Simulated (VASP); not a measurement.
# Cu3Ni (P-6m2) in VASP: single point with PBE

Aim: the single point of Cu3Ni with PBE.

All numbers are computed with VASP 6.6.1; they aren't measurements. Logs are shortened: lines on timing, memory, paths and dates and some standing lists are left out, and cuts for length are marked.

## 1. The cell of the first run

The structure is hexagonal, space group P-6m2 (No. 187). The conventional cell has a = 2.532 Å, b = 2.532 Å, c = 8.383 Å, α = 90.00°, β = 90.00°, γ = 120.00°. Cu (site symmetry 3m) has 9 Cu at 2.53 to 2.58 Å and 3 Ni at 2.53 Å within 3.3 Å. Within 3.3 Å of Cu (site symmetry -6m2) lie 12 Cu at 2.53 to 2.58 Å. Ni (site symmetry -6m2) has 6 Ni at 2.53 Å and 6 Cu at 2.53 Å within 3.3 Å.

## 2. Single point, PBE

The input, INCAR:

```
SYSTEM = Cu3Ni
ALGO = Fast
EDIFF = 1E-7
ENCUT = 520
GGA = PE
ISIF = 2
ISMEAR = 0
LASPH = .TRUE.
LCHARG = .TRUE.
LELF = .TRUE.
LREAL = .FALSE.
LVHAR = .TRUE.
LWAVE = .FALSE.
NBANDS = 30
NELM = 80
PREC = Accurate
SIGMA = 0.1
```

The input, KPOINTS:

```
k-points
0
G
  24 24 6
  0 0 0
```

The input, POSCAR:

```
Cu3Ni
1.0
    2.5319303033      0.0000000000      0.0000000000
   -1.2659651517      2.1927159632      0.0000000000
    0.0000000000      0.0000000000      8.3831040306
Cu Ni
3 1
Direct
    0.3333333333      0.6666666667      0.7533744813
    0.3333333333      0.6666666667      0.2466255187
    0.6666666667      0.3333333333      0.5000000000
    0.6666666667      0.3333333333      0.0000000000
```

Potentials or basis: VASP PAW PBE potentials, release 64 (Cu, Ni).

Started as:

```bash
cat potpaw_PBE.64/Cu/POTCAR potpaw_PBE.64/Ni/POTCAR > POTCAR
mpirun -np 1 vasp_std > vasp.out
```

OUTCAR:

```text
SYSTEM = Cu3Ni
   EDIFF = 1E-7
   ENCUT = 520
   GGA = PE
   ISIF = 2
   ISMEAR = 0
   LASPH = .TRUE.
   LREAL = .FALSE.
   NELM = 80
   PREC = Accurate

 ion  position               nearest neighbor table
   1  0.333  0.667  0.753-   4 2.53   4 2.53   4 2.53   3 2.58   3 2.58   3 2.58
   2  0.333  0.667  0.247-   4 2.53   4 2.53   4 2.53   3 2.58   3 2.58   3 2.58
   3  0.667  0.333  0.500-   1 2.58   2 2.58   1 2.58   2 2.58   1 2.58   2 2.58
   4  0.667  0.333  0.000-   1 2.53   2 2.53   1 2.53   2 2.53   1 2.53   2 2.53

  LATTYP: Found a hexagonal cell.
 ALAT       =     2.5319303033
 C/A-ratio  =     3.3109537098

  Lattice vectors:

 A1 = (   2.5319303033,   0.0000000000,   0.0000000000)
 A2 = (  -1.2659651517,   2.1927159632,   0.0000000000)
 A3 = (   0.0000000000,   0.0000000000,   8.3831040306)

Analysis of symmetry for initial positions (statically):
=====================================================================
 Subroutine PRICEL returns:
 Original cell was already a primitive cell.

 Routine SETGRP: Setting up the symmetry group for a
 hexagonal supercell.

 Subroutine GETGRP returns: Found 12 space group operations
 (whereof 12 operations were pure point group operations)
 out of a pool of 24 trial point group operations.

The static configuration has the point symmetry D_3h.

Analysis of symmetry for dynamics (positions and initial velocities):
=====================================================================
 Subroutine PRICEL returns:
 Original cell was already a primitive cell.

 Routine SETGRP: Setting up the symmetry group for a
 hexagonal supercell.

 Subroutine GETGRP returns: Found 12 space group operations
 (whereof 12 operations were pure point group operations)
 out of a pool of 24 trial point group operations.

The dynamic configuration has the point symmetry D_3h.

 Subroutine INISYM returns: Found 12 space group operations
 (whereof 12 operations are pure point group operations),
 and found     1 'primitive' translations

----------------------------------------------------------------------------------------

                                     Primitive cell

  volume of cell :      46.5414

  direct lattice vectors                    reciprocal lattice vectors
     2.531930303  0.000000000  0.000000000     0.394955579  0.228027710  0.000000000
    -1.265965152  2.192715963  0.000000000     0.000000000  0.456055420  0.000000000
     0.000000000  0.000000000  8.383104031     0.000000000  0.000000000  0.119287557

  length of vectors
     2.531930303  2.531930303  8.383104031     0.456055420  0.456055420  0.119287557

  position of ions in fractional coordinates (direct lattice)
     0.333333333  0.666666667  0.753374481
     0.333333333  0.666666667  0.246625519
     0.666666667  0.333333333  0.500000000
     0.666666667  0.333333333  0.000000000

  ion indices of the primitive-cell ions
   primitive index   ion index
                 1           1
                 2           2
                 3           3
                 4           4

----------------------------------------------------------------------------------------

 KPOINTS: k-points

Automatic generation of k-mesh.
 Grid dimensions read from file:
 generate k-points for:   24   24    6

 Generating k-lattice:

  Cartesian coordinates                     Fractional coordinates (reciprocal lattice)
     0.016456482  0.009501155  0.000000000     0.041666667  0.000000000  0.000000000
     0.000000000  0.019002309  0.000000000     0.000000000  0.041666667  0.000000000
     0.000000000  0.000000000  0.019881260     0.000000000  0.000000000  0.166666667

  Length of vectors
     0.019002309  0.019002309  0.019881260

  Shift w.r.t. Gamma in fractional coordinates (k-lattice)
     0.000000000  0.000000000  0.000000000

 Subroutine IBZKPT returns following result:
 ===========================================

 Found    244 irreducible k-points:

 Following reciprocal coordinates:
            Coordinates               Weight
  0.000000  0.000000  0.000000      1.000000
  0.041667  0.000000  0.000000      6.000000
  0.083333  0.000000  0.000000      6.000000
  0.125000 -0.000000  0.000000      6.000000
  0.166667  0.000000  0.000000      6.000000
  0.208333 -0.000000  0.000000      6.000000
[... 16 lines left out ...]
  0.416667  0.041667  0.000000     12.000000
  0.458333  0.041667  0.000000     12.000000
 [... further k-points ...]
   k-points           NKPTS =    244   k-points in BZ     NKDIM =    244   number of bands    NBANDS=     30
   number of dos      NEDOS =    301   number of ions     NIONS =      4
   total plane-waves  NPLWV =  25600
   dimension x,y,z NGX =    20 NGY =   20 NGZ =   64
   dimension x,y,z NGXF=    40 NGYF=   40 NGZF=  128
   ions per type =               3   1
   NGX,Y,Z   is equivalent  to a cutoff of  13.13, 13.13, 12.69 a.u.
   NGXF,Y,Z  is equivalent  to a cutoff of  26.26, 26.26, 25.38 a.u.
 SYSTEM =  Cu3Ni
   PREC   = accura    normal or accurate (medium, high low for compatibility)
   ISTART =      0    job   : 0-new  1-cont  2-samecut
   ICHARG =      2    charge: 1-file 2-atom 10-const
   ISPIN  =      1    spin polarized calculation?
   LNONCOLLINEAR =      F non collinear calculations
   LSORBIT =      F    spin-orbit coupling
   LASPH  =      T    aspherical Exc in radial PAW
   ENCUT  =  520.0 eV  38.22 Ry    6.18 a.u.   4.71  4.71 15.59*2*pi/ulx,y,z
   NELM   =     80;   NELMIN=  2; NELMDL= -5     # of ELM steps
   EDIFF  = 0.1E-06   stopping-criterion for ELM
   LREAL  =      F    real-space projection
   EDIFFG = 0.1E-05   stopping-criterion for IOM
   NSW    =      0    number of steps for IOM
   IBRION =     -1    ionic relax: 0-MD 1-quasi-New 2-CG
   NFREE  =      0    steps in history (QN), initial steepest desc. (CG)
   ISIF   =      2    stress and relaxation
   ISYM   =      2    0-nonsym 1-usesym 2-fastsym
   POTIM  = 0.5000    time-step for ionic-motion
   TEBEG  =    0.0;   TEEND  =   0.0 temperature during run
   PSTRESS=    0.0 pullay stress
   NELECT =      43.0000    total number of electrons
   NUPDOWN=      -1.0000    fix difference up-down
   EMIN   =  10.00;   EMAX   =-10.00  energy-range for DOS
   EFERMI =   0.00;   METHOD = LEGACY
   ISMEAR =     0;   SIGMA  =   0.10  broadening in eV -4-tet -1-fermi 0-gaus
   EFERMI_NEDOS =   21; number of points for ismear=-14 and -15
   IALGO  =     68    algorithm
   IMIX   =      4    mixing-type and parameters
     AMIX     =   0.40;   BMIX     =  1.00
     AMIX_MAG =   1.60;   BMIX_MAG =  1.00
  volume/ion in A,a.u.               =      11.64        78.52
  Fermi-wavevector in a.u.,A,eV,Ry     =   1.594476  3.013123 34.590823  2.542354
  Thomas-Fermi vector in A             =   2.692545
   LORBIT       =      0    0 simple, 1 ext, 2 COOP (PROOUT), +10 PAW based schemes
   GGA     = PE    functional components
   LHFCALC =     F    Hartree Fock is set to
   AEXX    =    0.0000 exact exchange contribution
   IVDW    =     0    specifies the selected vdW correction
   LEPSILON=     F    determine dielectric tensor
   LRPA    =     F    only Hartree local field effects (RPA)
 non-spin polarized calculation
 RMM-DIIS sequential band-by-band and
 Gauss-broadening in eV      SIGMA  =   0.10
  energy-cutoff  :      520.00
  volume of cell :       46.54
 maximum number of plane-waves:      1279
 NGX is ok and might be reduce to    20
   NGX =  9   NGY =  9   NGZ = 31

 number of electron      42.9999979 magnetization

 Free energy of the ion-electron system (eV)
  ---------------------------------------------------
  ext. energy  EPLUGINS =         0.00000000
  ---------------------------------------------------
  free energy    TOTEN  =       -16.60428781 eV

  energy without entropy =      -16.59395111  energy(sigma->0) =      -16.59911946

 E-fermi :   7.8490     XC(G=0): -12.8194

 val. band max:        7.8489319564   @ k =   0.3750   0.0417   0.3333
 cond. band min:       7.8492320456   @ k =   0.3750   0.0417   0.5000
 fundamental gap:      0.0003000892
 Fermi energy:         7.8490157255

 k-point     1 :       0.0000    0.0000    0.0000
  band No.  band energies     occupation
      1      -1.3323      2.00000
      2       0.6665      2.00000
      3       0.9461      2.00000
      4       2.9768      2.00000
      5       4.6393      2.00000
      6       4.6627      2.00000
[... 22 lines left out ...]
     29      30.4242      0.00000
     30      30.4976      0.00000

 k-point     2 :       0.0417    0.0000    0.0000
  band No.  band energies     occupation
      1      -1.2747      2.00000
      2       0.7188      2.00000
      3       0.9975      2.00000
      4       3.0106      2.00000
      5       4.6252      2.00000
      6       4.6574      2.00000
[... 22 lines left out ...]
     29      29.8192      0.00000
     30      29.9616      0.00000

 k-point     3 :       0.0833    0.0000    0.0000
  band No.  band energies     occupation
      1      -1.1028      2.00000
      2       0.8736      2.00000
      3       1.1491      2.00000
      4       3.1078      2.00000
      5       4.5854      2.00000
      6       4.6409      2.00000
[... 22 lines left out ...]
     29      28.4501      0.00000
     30      28.6194      0.00000

 k-point     4 :       0.1250   -0.0000    0.0000
  band No.  band energies     occupation
      1      -0.8197      2.00000
      2       1.1245      2.00000
      3       1.3937      2.00000
      4       3.2562      2.00000
      5       4.5252      2.00000
      6       4.6132      2.00000
[... 616 lines left out ...]
     29      21.1944      0.00000
     30      21.4020      0.00000

 k-point    23 :       0.4167    0.0417    0.0000
  band No.  band energies     occupation
      1       2.9563      2.00000
      2       3.1446      2.00000
      3       3.2594      2.00000
      4       3.6078      2.00000
      5       3.7631      2.00000
      6       4.2352      2.00000
[... 22 lines left out ...]
     29      19.9762      0.00000
     30      20.3589      0.00000

 k-point    24 :       0.4583    0.0417    0.0000
  band No.  band energies     occupation
      1       3.0632      2.00000
      2       3.1567      2.00000
      3       3.2851      2.00000
      4       3.6032      2.00000
      5       3.7319      2.00000
      6       4.2207      2.00000
[... 22 lines left out ...]
     29      19.1121      0.00000
     30      19.4993      0.00000

 [... further k-points ...]

------------------------ aborting loop because EDIFF is reached ----------------------------------------

  FORCE on cell =-STRESS in cart. coord.  units (eV):
  Direction    XX          YY          ZZ          XY          YZ          ZX
  --------------------------------------------------------------------------------------
  -------------------------------------------------------------------------------------
  Total        0.1535517      0.1535517      0.1255322     -0.0000000      0.0000000     -0.0000000
  in kB        5.2859899      5.2859899      4.3214211     -0.0000000      0.0000000     -0.0000000
  external PRESSURE =       4.9644670 kB  Pullay stress =       0.0000000 kB

 VOLUME and BASIS-vectors are now :
 -----------------------------------------------------------------------------
  energy-cutoff  :      520.00
  volume of cell :       46.54
      direct lattice vectors                 reciprocal lattice vectors
     2.531930303  0.000000000  0.000000000     0.394955579  0.228027710  0.000000000
    -1.265965152  2.192715963  0.000000000     0.000000000  0.456055420  0.000000000
     0.000000000  0.000000000  8.383104031     0.000000000  0.000000000  0.119287557

 POSITION                                       TOTAL-FORCE (eV/Angst)
 -----------------------------------------------------------------------------------
     -0.00000      1.46181      6.31562        -0.000000     -0.000000      0.016030
     -0.00000      1.46181      2.06749        -0.000000      0.000000     -0.016030
      1.26597      0.73091      4.19155         0.000000     -0.000000      0.000000
      1.26597      0.73091      0.00000         0.000000     -0.000000      0.000000
 -----------------------------------------------------------------------------------
    total drift:                                0.000001     -0.000001     -0.000000

  FREE ENERGIE OF THE ION-ELECTRON SYSTEM (eV)
  ---------------------------------------------------
  free  energy   TOTEN  =       -16.6042878091 eV

  energy  without entropy=      -16.5939511077  energy(sigma->0) =      -16.59911946
```

It took 9.2 min on 1 thread of AMD EPYC 7R43 (Zen 3), shared host; peak memory 0.35 GiB.

Results:

| Quantity | Value |
| --- | --- |
| Free energy | -16.6043 eV |
| Pressure | 0.5 GPa |
| Largest force | 0.016 eV/Å |
| Band gap on the k mesh | zero (an odd number of electrons rules out a gap without spin polarisation) |

Forces on the atoms (eV/Å):
```
Cu   0.000  0.000  0.016
Cu   0.000  0.000 -0.016
Cu   0.000  0.000  0.000
Ni   0.000  0.000  0.000
```

Stress tensor (GPa, compression positive):
```
0.53 0.00 0.00
0.00 0.53 0.00
0.00 0.00 0.43
```
